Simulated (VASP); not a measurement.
Write the native input for VASP 6.6.1 that does the following.

```
Task                   : single point
Functional             : PBE
Potentials or basis    : VASP PAW PBE potentials, release 64 (Nb_sv, In_d, P)
Cutoff                 : 520 eV
k mesh                 : 6 × 6 × 2
Occupations            : gaussian, width 0.2 eV
Spin                   : no spin polarisation
Dipole correction      : no
Further INCAR settings : ALGO = Normal; EDIFF = 1e-06; NBANDS = 50
```

The structure of NbIn4P3 lies in POSCAR:

```
NbIn4P3
1.0
    4.8008866621      0.0000000000      0.0000000000
   -2.4004433310      4.1576898101      0.0000000000
    0.0000000000      0.0000000000     10.8378690201
Nb In P
1 4 3
Direct
    1.0000000000      0.0000000000      0.0000000000
    0.3333333333      0.6666666667      0.5000000000
    0.6666666667      0.3333333333      0.5000000000
    0.0000000000      0.0000000000      0.7410629419
    1.0000000000      1.0000000000      0.2589370581
    0.3333333333      0.6666666667      1.0000000000
    0.6666666667      0.3333333333      0.0000000000
    0.0000000000      1.0000000000      0.5000000000
```

These files were run (other wordings do the same):

INCAR

```
ALGO = Normal
EDIFF = 1E-6
ENCUT = 520
GGA = PE
ISIF = 2
ISMEAR = 0
LASPH = True
LCHARG = False
LREAL = False
LWAVE = False
NBANDS = 50
NELM = 80
PREC = Accurate
SIGMA = 0.2
```

KPOINTS

```
k-points
0
Gamma
  6 6 2
```

Potentials or basis: VASP PAW PBE potentials, release 64 (Nb_sv, In_d, P).

Launch:

```console
$ cat potpaw_PBE.64/Nb_sv/POTCAR potpaw_PBE.64/In_d/POTCAR potpaw_PBE.64/P/POTCAR > POTCAR
$ mpirun -np 1 vasp_std > vasp.out
```

It gave:

```json
{"Pressure": "-0.1 GPa", "Largest force": "0.355 eV/Å", "Band gap on the k mesh": "zero (bands 40 and 41 overlap by 0.35 eV)"}
```

Caveat: spin-orbit coupling is left out, which moves the levels of the heavy elements.

Run time: 2.2 min on 1 thread of Intel(R) Xeon(R) 6975P-C (Granite Rapids), with other jobs on the host, peak memory 0.39 GiB.
